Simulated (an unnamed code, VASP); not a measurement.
This is a calculation of CuSn3 for the unnamed code.

File input.yaml:

```yaml
crystal:
  lattice:
    - [-2.254737227, 2.254737227, 4.9029612579]
    - [2.254737227, -2.254737227, 4.9029612579]
    - [2.254737227, 2.254737227, -4.9029612579]
  atoms:
    - { symbol: Sn, position: [0.5, 0.5, 0.0] }
    - { symbol: Sn, position: [0.25, 0.75, 0.5] }
    - { symbol: Sn, position: [0.75, 0.25, 0.5] }
    - { symbol: Cu, position: [0.0, 0.0, 0.0] }
kpoints:
  mp_grid: { grid: [8, 8, 8] }
scf:
  occupations: { method: fermi_dirac, width: 0.05 }
hamiltonian:
  xc: pbesol
  pseudopotentials: { kind: all_electron, lapw: { basis_error: 0.001 } }
output:
  forces: true
  stress: true
  eigenvalues: true
```

Potentials or basis: all-electron LAPW, scalar-relativistic.

The run is started by

```console
$ dft run input.yaml --threads 2 --pin off --max-ram 8192MiB --backend cpu --events-out ev --progress --plain --runs-dir out
```

Problem. Translate it to VASP 6.6.1. Potentials there: VASP PAW PBE potentials, release 64 (Sn_d, Cu).

Solution. As run (the cutoff follows the program's own potentials):

The input INCAR:

```
PREC = Accurate
ENCUT = 520
EDIFF = 1E-6
ISMEAR = -1
SIGMA = 0.05
LREAL = False
LASPH = True
NELM = 80
ALGO = Fast
ISIF = 2
LWAVE = False
LCHARG = False
GGA = PS
NBANDS = 34
```

File KPOINTS:

```
regular mesh
0
Gamma
  8 8 8
```

The input POSCAR:

```
CuSn3
1.0
   -2.2547372270      2.2547372270      4.9029612579
    2.2547372270     -2.2547372270      4.9029612579
    2.2547372270      2.2547372270     -4.9029612579
Sn Cu
3 1
Direct
    0.5000000000      0.5000000000      0.0000000000
    0.2500000000      0.7500000000      0.5000000000
    0.7500000000      0.2500000000      0.5000000000
    0.0000000000      0.0000000000      0.0000000000
```

Potentials or basis: VASP PAW PBE potentials, release 64 (Sn_d, Cu).

Run with:

```sh
$ cat potpaw_PBE.64/Sn_d/POTCAR potpaw_PBE.64/Cu/POTCAR > POTCAR
$ mpirun -np 1 vasp_std > vasp.out
```

Both were run:

|  | VASP | unnamed code | unnamed code less VASP |
| --- | --- | --- | --- |
| gap on the k mesh at the Fermi level (eV) | none | none | - |
| pressure (GPa) | -5.0 | -4.9 | +0.08 |
| traceless stress, the component that is largest in VASP (GPa) | -0.22 | -0.22 | -0.001 |

VASP's potentials were made for PBE, not for PBEsol. A gap of «none» marks a metal or a gap that the smearing closes. The unnamed code ran all-electron here, and VASP with PAW potentials.

Time and hardware:

|  | unnamed code | VASP |
| --- | --- | --- |
| wall time | 16 s | not given |
| run on | 2 threads | 1 core |
| processor | Intel Xeon 6975P-C (Granite Rapids) | Intel Xeon Platinum 8175M (Skylake/Cascade Lake) |
| launch command | `dft run input.yaml --threads 2 --pin off --max-ram 8192MiB --backend cpu --events-out ev --progress --plain --runs-dir out` | `mpirun -np 1 vasp_std > vasp.out` |

Each run was timed once on a host shared with other jobs, which can slow it. A time includes anything else that the run computed. The unnamed code was a development build.
